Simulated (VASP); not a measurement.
# Si16O (a cell with a defect) in VASP: single point with PBE+D3(BJ)

Aim: the single point of Si16O (a cell with a defect) with PBE+D3(BJ).

Everything below comes from runs of VASP 6.6.1. Logs are shortened: lines on timing, memory, paths and dates and some standing lists are left out, and cuts for length are marked.

## (1) The cell of the first run

The cell holds a defect, 17 atoms: a = 6.365 Å, b = 7.703 Å, c = 7.703 Å, α = 120.00°, β = 90.00°, γ = 90.00°.

## (2) Single point, PBE+D3(BJ), collinear spin

INCAR reads:

```
SYSTEM = Si16O
PREC = Accurate ; ENCUT = 520
EDIFF = 1E-6 ; ISMEAR = -5
SIGMA = 0.02 ; LREAL = Auto
LASPH = .True. ; NELM = 150
ALGO = Normal ; ISIF = 2
LWAVE = .False. ; LCHARG = .True.
ISPIN = 2 ; MAGMOM = 0.077 0.077 0 0.077 0.077 0 0.077 0.077 0.077 0.077 0 0.077 0.077 0 0.077 0.077 0.077
LORBIT = 11 ; GGA = PE
IVDW = 12 ; LELF = .True.
LVHAR = .True. ; NBANDS = 53
NELECT = 71.0
```

KPOINTS reads:

```
regular mesh
0
Gamma
  5 4 4
  0 0 0
```

POSCAR reads:

```
Si16O
1.0
    0.0000000000      0.0000000000      6.3650227274
    7.7025612697      0.0000000001      0.0000000000
   -3.8512806349      6.6706137337      0.0000000000
Si O
16 1
Direct
    0.0669430868      0.1614972347      0.3229944693
    0.0669430868      0.1614972347      0.8385027653
    0.0641478481      0.6666666667      0.3333333333
    0.0669430868      0.6770055307      0.8385027653
    0.5653014661      0.3366890932      0.1683445466
    0.5652995200      0.3333333333      0.6666666667
    0.5653014661      0.8316554534      0.1683445466
    0.5653014661      0.8316554534      0.6633109068
    0.4330569132      0.1614972347      0.3229944693
    0.4330569132      0.1614972347      0.8385027653
    0.4358521519      0.6666666667      0.3333333333
    0.4330569132      0.6770055307      0.8385027653
    0.9346985339      0.3366890932      0.1683445466
    0.9347004800      0.3333333333      0.6666666667
    0.9346985339      0.8316554534      0.1683445466
    0.9346985339      0.8316554534      0.6633109068
    0.2500000000      0.0000000000      0.0000000000
```

Potentials or basis: VASP PAW PBE potentials, release 64 (Si, O).

Started as:

```
> cat potpaw_PBE.64/Si/POTCAR potpaw_PBE.64/O/POTCAR > POTCAR
> mpirun -np 1 vasp_std > vasp.out
```

OUTCAR:

```text
SYSTEM = Si16O
   PREC = Accurate
   ENCUT = 520
   EDIFF = 1E-6
   ISMEAR = -5
   LREAL = Auto
   LASPH = .True.
   NELM = 150
   ISIF = 2
   ISPIN = 2
   LORBIT = 11
   GGA = PE
   IVDW = 12
   NELECT = 71.0
 IVDW          = 12

 ion  position               nearest neighbor table
   1  0.067  0.161  0.323-   9 2.33  13 2.36  15 2.36  14 2.44  17 2.45
   2  0.067  0.161  0.839-  10 2.33  13 2.36  16 2.36  14 2.44  17 2.45
   3  0.064  0.667  0.333-  15 2.35  16 2.35  13 2.35  11 2.37
   4  0.067  0.677  0.839-  12 2.33  16 2.36  15 2.36  14 2.44  17 2.45
   5  0.565  0.337  0.168-  11 2.35  13 2.35   9 2.36  10 2.36
   6  0.565  0.333  0.667-  14 2.35  10 2.44   9 2.44  12 2.44
   7  0.565  0.832  0.168-  11 2.35  15 2.35  12 2.36   9 2.36
   8  0.565  0.832  0.663-  11 2.35  16 2.35  12 2.36  10 2.36
   9  0.433  0.161  0.323-   1 2.33   5 2.36   7 2.36   6 2.44  17 2.45
  10  0.433  0.161  0.839-   2 2.33   5 2.36   8 2.36   6 2.44  17 2.45
  11  0.436  0.667  0.333-   7 2.35   8 2.35   5 2.35   3 2.37
  12  0.433  0.677  0.839-   4 2.33   8 2.36   7 2.36   6 2.44  17 2.45
  13  0.935  0.337  0.168-   3 2.35   5 2.35   1 2.36   2 2.36
  14  0.935  0.333  0.667-   6 2.35   2 2.44   1 2.44   4 2.44
  15  0.935  0.832  0.168-   3 2.35   7 2.35   4 2.36   1 2.36
  16  0.935  0.832  0.663-   3 2.35   8 2.35   4 2.36   2 2.36
  17  0.250  0.000  0.000-   1 2.45   9 2.45   4 2.45  12 2.45  10 2.45   2 2.45

  LATTYP: Found a hexagonal cell.
 ALAT       =     7.7025612697
 C/A-ratio  =     0.8263514569

  Lattice vectors:

 A1 = (   7.7025612697,   0.0000000001,   0.0000000000)
 A2 = (  -3.8512806349,   6.6706137337,   0.0000000000)
 A3 = (   0.0000000000,   0.0000000000,   6.3650227274)

Analysis of symmetry for initial positions (statically):
=====================================================================
 Subroutine PRICEL returns:
 Original cell was already a primitive cell.

 Routine SETGRP: Setting up the symmetry group for a
 hexagonal supercell.

 Subroutine GETGRP returns: Found 12 space group operations
 (whereof  6 operations were pure point group operations)
 out of a pool of 24 trial point group operations.

The static configuration has the point symmetry C_3v.
 The point group associated with its full space group is D_3h.

Analysis of symmetry for dynamics (positions and initial velocities):
=====================================================================
 Subroutine PRICEL returns:
 Original cell was already a primitive cell.

 Routine SETGRP: Setting up the symmetry group for a
 hexagonal supercell.

 Subroutine GETGRP returns: Found 12 space group operations
 (whereof  6 operations were pure point group operations)
 out of a pool of 24 trial point group operations.

The dynamic configuration has the point symmetry C_3v.
 The point group associated with its full space group is D_3h.

Analysis of structural, dynamic, and magnetic symmetry:
=====================================================================
 Subroutine PRICEL returns:
 Original cell was already a primitive cell.

 Routine SETGRP: Setting up the symmetry group for a
 hexagonal supercell.

 Subroutine GETGRP returns: Found 12 space group operations
 (whereof  6 operations were pure point group operations)
 out of a pool of 24 trial point group operations.

The overall configuration has the point symmetry C_3v.
 The point group associated with its full space group is D_3h.

 Subroutine INISYM returns: Found 12 space group operations
 (whereof  6 operations are pure point group operations),
 and found     1 'primitive' translations

----------------------------------------------------------------------------------------

                                     Primitive cell

  volume of cell :     327.0400

  direct lattice vectors                    reciprocal lattice vectors
     0.000000000  0.000000000  6.365022727     0.000000000  0.000000000  0.157108630
     7.702561270  0.000000000  0.000000000     0.129826945  0.074955622  0.000000000
    -3.851280635  6.670613734  0.000000000    -0.000000000  0.149911244  0.000000000

  length of vectors
     6.365022727  7.702561270  7.702561270     0.157108630  0.149911244  0.149911244

  position of ions in fractional coordinates (direct lattice)
     0.066943087  0.161497235  0.322994469
     0.066943087  0.161497235  0.838502765
     0.064147848  0.666666667  0.333333333
     0.066943087  0.677005531  0.838502765
     0.565301466  0.336689093  0.168344547
     0.565299520  0.333333333  0.666666667
[... 9 lines left out ...]
     0.934698534  0.831655453  0.663310907
     0.250000000  0.000000000  0.000000000

  ion indices of the primitive-cell ions
   primitive index   ion index
                 1           1
                 2           2
                 3           3
                 4           4
                 5           5
[... 39 lines left out ...]
 Found     12 irreducible k-points:

 Following reciprocal coordinates:
            Coordinates               Weight
  0.000000  0.000000  0.000000      1.000000
  0.200000  0.000000  0.000000      2.000000
  0.400000  0.000000  0.000000      2.000000
  0.000000  0.250000 -0.000000      6.000000
  0.200000  0.250000 -0.000000     12.000000
  0.400000  0.250000 -0.000000     12.000000
  0.000000  0.500000 -0.000000      3.000000
  0.200000  0.500000 -0.000000      6.000000
  0.400000  0.500000 -0.000000      6.000000
  0.000000  0.250000  0.250000      6.000000
  0.200000  0.250000  0.250000     12.000000
  0.400000  0.250000  0.250000     12.000000
   k-points           NKPTS =     12   k-points in BZ     NKDIM =     12   number of bands    NBANDS=     53
   number of dos      NEDOS =    301   number of ions     NIONS =     17
   total plane-waves  NPLWV = 172800
   dimension x,y,z NGX =    48 NGY =   60 NGZ =   60
   dimension x,y,z NGXF=    96 NGYF=  120 NGZF=  120
   ions per type =              16   1
   NGX,Y,Z   is equivalent  to a cutoff of  12.54, 12.95, 12.95 a.u.
   NGXF,Y,Z  is equivalent  to a cutoff of  25.07, 25.90, 25.90 a.u.
 SYSTEM =  Si16O
   PREC   = accura    normal or accurate (medium, high low for compatibility)
   ISTART =      0    job   : 0-new  1-cont  2-samecut
   ICHARG =      2    charge: 1-file 2-atom 10-const
   ISPIN  =      2    spin polarized calculation?
   LNONCOLLINEAR =      F non collinear calculations
   LSORBIT =      F    spin-orbit coupling
   LASPH  =      T    aspherical Exc in radial PAW
   ENCUT  =  520.0 eV  38.22 Ry    6.18 a.u.  11.83 14.32 14.32*2*pi/ulx,y,z
   NELM   =    150;   NELMIN=  2; NELMDL= -5     # of ELM steps
   EDIFF  = 0.1E-05   stopping-criterion for ELM
   LREAL  =      T    real-space projection
   EDIFFG = 0.1E-04   stopping-criterion for IOM
   NSW    =      0    number of steps for IOM
   IBRION =     -1    ionic relax: 0-MD 1-quasi-New 2-CG
   NFREE  =      0    steps in history (QN), initial steepest desc. (CG)
   ISIF   =      2    stress and relaxation
   ISYM   =      2    0-nonsym 1-usesym 2-fastsym
   POTIM  = 0.5000    time-step for ionic-motion
   TEBEG  =    0.0;   TEEND  =   0.0 temperature during run
   PSTRESS=    0.0 pullay stress
   NELECT =      71.0000    total number of electrons
   NUPDOWN=      -1.0000    fix difference up-down
   EMIN   =  10.00;   EMAX   =-10.00  energy-range for DOS
   EFERMI =   0.00;   METHOD = LEGACY
   ISMEAR =    -5;   SIGMA  =   0.02  broadening in eV -4-tet -1-fermi 0-gaus
   EFERMI_NEDOS =   21; number of points for ismear=-14 and -15
   IALGO  =     38    algorithm
   IMIX   =      4    mixing-type and parameters
     AMIX     =   0.40;   BMIX     =  1.00
     AMIX_MAG =   1.60;   BMIX_MAG =  1.00
  volume/ion in A,a.u.               =      19.24       129.82
  Fermi-wavevector in a.u.,A,eV,Ry     =   0.983922  1.859343 13.171832  0.968102
  Thomas-Fermi vector in A             =   2.115116
   LORBIT       =     11    0 simple, 1 ext, 2 COOP (PROOUT), +10 PAW based schemes
   GGA     = PE    functional components
   LHFCALC =     F    Hartree Fock is set to
   AEXX    =    0.0000 exact exchange contribution
   IVDW    =    12    specifies the selected vdW correction
   LEPSILON=     F    determine dielectric tensor
   LRPA    =     F    only Hartree local field effects (RPA)
 spin polarized calculation
 Fermi weights with tetrahedron method with Bloechl corrections
  energy-cutoff  :      520.00
  volume of cell :      327.04
 maximum number of plane-waves:      8826
 NGX is ok and might be reduce to    48

 number of electron      70.9999996 magnetization      -0.0225730

 number of electron      70.9999996 magnetization       0.0008121

 Free energy of the ion-electron system (eV)
  ---------------------------------------------------
  ext. energy  EPLUGINS =         0.00000000
  ---------------------------------------------------
  free energy    TOTEN  =       -84.99559557 eV

  energy without entropy =      -84.99559557  energy(sigma->0) =      -84.99559557

 E-fermi :   5.7065     XC(G=0):  -9.5454

 val. band max:        5.9214371664   @ k =   0.2000   0.0000   0.0000
 cond. band min:       5.7247877145   @ k =   0.4000   0.0000   0.0000
 fundamental gap:     -0.1966494519
 Fermi energy:         5.7065174945

 spin component 1

 k-point     1 :       0.0000    0.0000    0.0000
  band No.  band energies     occupation
      1     -11.2626      1.00000
      2      -5.9031      1.00000
      3      -4.1710      1.00000
      4      -4.1710      1.00000
      5      -3.9181      1.00000
      6      -3.8344      1.00000
[... 589 lines left out ...]
     46       9.0743      0.00000
     47       9.2082      0.00000
 Fermi energy:         5.7065174945

 spin component 2

 k-point     1 :       0.0000    0.0000    0.0000
  band No.  band energies     occupation
      1     -11.2623      1.00000
      2      -5.9030      1.00000
      3      -4.1710      1.00000
      4      -4.1710      1.00000
      5      -3.9181      1.00000
      6      -3.8343      1.00000
[... 589 lines left out ...]
     46       9.0744      0.00000
     47       9.2082      0.00000
 [bands above 47 left out]

------------------------ aborting loop because EDIFF is reached ----------------------------------------

 Edisp (eV)   -5.13250

 E8    (eV) :    -2.1059

  FORCE on cell =-STRESS in cart. coord.  units (eV):
  Direction    XX          YY          ZZ          XY          YZ          ZX
  --------------------------------------------------------------------------------------
  -------------------------------------------------------------------------------------
  Total       2.98726     2.98726     8.85714     0.00000    -0.00000    -0.00000
  in kB      14.63464    14.63464    43.39136     0.00000    -0.00000    -0.00000
  external pressure =       24.22 kB  Pullay stress =        0.00 kB

 VOLUME and BASIS-vectors are now :
 -----------------------------------------------------------------------------
  energy-cutoff  :      520.00
  volume of cell :      327.04
      direct lattice vectors                 reciprocal lattice vectors
     0.000000000  0.000000000  6.365022727     0.000000000  0.000000000  0.157108630
     7.702561270  0.000000000  0.000000000     0.129826945  0.074955622  0.000000000
    -3.851280635  6.670613734  0.000000000    -0.000000000  0.149911244  0.000000000

 POSITION                                       TOTAL-FORCE (eV/Angst)
 -----------------------------------------------------------------------------------
      0.00000      2.15457      0.42609         0.000000     -0.002933     -0.021652
     -1.98537      5.59333      0.42609        -0.002540      0.001467     -0.021652
      3.85128      2.22354      0.40830         0.000000     -0.000000      0.005835
      1.98537      5.59333      0.42609         0.002540      0.001467     -0.021652
      1.94503      1.12296      3.59816        -0.011459     -0.006616     -0.002198
     -0.00000      4.44708      3.59814         0.000000     -0.000000     -0.004436
[... 9 lines left out ...]
      3.85128      4.42469      5.94938        -0.000000      0.013231      0.002198
      0.00000      0.00000      1.59126         0.000000     -0.000000      0.000000
 -----------------------------------------------------------------------------------
    total drift:                               -0.000000      0.000000     -0.000000

  FREE ENERGIE OF THE ION-ELECTRON SYSTEM (eV)
  ---------------------------------------------------
  free  energy   TOTEN  =       -90.1280915470 eV

  energy  without entropy=      -90.1280915470  energy(sigma->0) =      -90.12809155

 total charge

# of ion       s       p       d       tot
------------------------------------------
    1        0.759   0.897   0.000   1.656
    2        0.759   0.897   0.000   1.656
    3        0.756   0.949   0.000   1.705
    4        0.759   0.897   0.000   1.656
    5        0.762   0.943   0.000   1.704
    6        0.771   0.912   0.000   1.683
[... 9 lines left out ...]
   16        0.762   0.943   0.000   1.704
   17        1.598   3.276   0.000   4.874
--------------------------------------------------
tot         13.777  18.033   0.000  31.810

 magnetization (x)

# of ion       s       p       d       tot
------------------------------------------
    1        0.000   0.000   0.000   0.000
    2        0.000   0.000   0.000   0.000
    3       -0.000   0.000   0.000  -0.000
    4        0.000   0.000   0.000   0.000
    5        0.000   0.000   0.000   0.000
    6       -0.000   0.000   0.000   0.000
[... 9 lines left out ...]
   16        0.000   0.000   0.000   0.000
   17        0.000   0.000   0.000   0.000
--------------------------------------------------
tot          0.000   0.000   0.000   0.000
```

Wall time 16 min (1 thread of AMD EPYC 7R43 (Zen 3), shared host); peak memory 0.65 GiB.

What came out:

```
Free energy                                           : -90.1281 eV
Largest force                                         : 0.022 eV/Å
Net moment                                            : 0.00 μB per cell
Valence electrons inside the program's atomic spheres : Si 1.66, 1.71, 1.70, 1.68 (each value once); O 4.87
Dispersion energy per atom                            : -0.302 eV
```

Forces on the atoms (eV/Å):
```
Si   0.000 -0.003 -0.022
Si  -0.003  0.001 -0.022
Si   0.000  0.000  0.006
Si   0.003  0.001 -0.022
Si  -0.011 -0.007 -0.002
Si   0.000  0.000 -0.004
Si   0.011 -0.007 -0.002
Si   0.000  0.013 -0.002
Si   0.000 -0.003  0.022
Si  -0.003  0.001  0.022
Si   0.000  0.000 -0.006
Si   0.003  0.001  0.022
Si  -0.011 -0.007  0.002
Si   0.000  0.000  0.004
Si   0.011 -0.007  0.002
Si   0.000  0.013  0.002
O    0.000  0.000  0.000
```

Caveat: the cell carries a net charge on a neutralising background, which shifts energy and pressure; the cell is charged against a uniform background, so pressure and absolute levels hang on convention; three body term missing; tetrahedron occupations give inexact forces and stress in metals.
